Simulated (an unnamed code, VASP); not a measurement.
**Two plane-wave programs on Lu**

```xyz
2
Lattice="3.4448 0.0000 0.0000 -1.7224 2.9833 0.0000 0.0000 0.0000 5.3398" Properties=species:S:1:pos:R:3 pbc="T T T"
Lu    0.0000    1.9889    1.3350
Lu    1.7224    0.9944    4.0049
```

Alike in both runs: functional PBEsol; k mesh 10 × 10 × 6; occupations fermi-dirac, width 0.05 eV; no spin polarisation.

The unnamed code relaxed the structure, and its values are those at the end. VASP's run is a single point on that final structure, the one shown.

|  | VASP | unnamed code |
| --- | --- | --- |
| version | VASP 6.6.1 | unnamed code |
| potentials or method | VASP PAW PBE potentials, release 64 (Lu) | PAW with the unnamed code's default frozen-core files, scalar-relativistic |
| plane-wave cutoff (eV) | 520 | 420 |
| valence electrons in the cell | 50 | 50 |

VASP gave:

```
pressure (GPa) : 0.1
```

Estimate the unnamed code's values.

pressure (GPa): 0.0.

VASP's potentials were made for PBE, not for PBEsol. With one functional, cell and mesh, what is left measures potentials, basis and numerics.

Neither program's run includes spin-orbit coupling.

How long it took:

- unnamed code: 24 s of wall time on 1 thread of an Arm Neoverse V2, started by `dft run input.yaml --threads 1 --pin off --max-ram 3072MiB --backend cpu --events-out ev --progress --plain --runs-dir out`.

Each run was timed once on a shared host, so it is rough. The unnamed code's time covers its whole relaxation, of 4 steps. The unnamed code was a development build. These times show the scale of the cost.
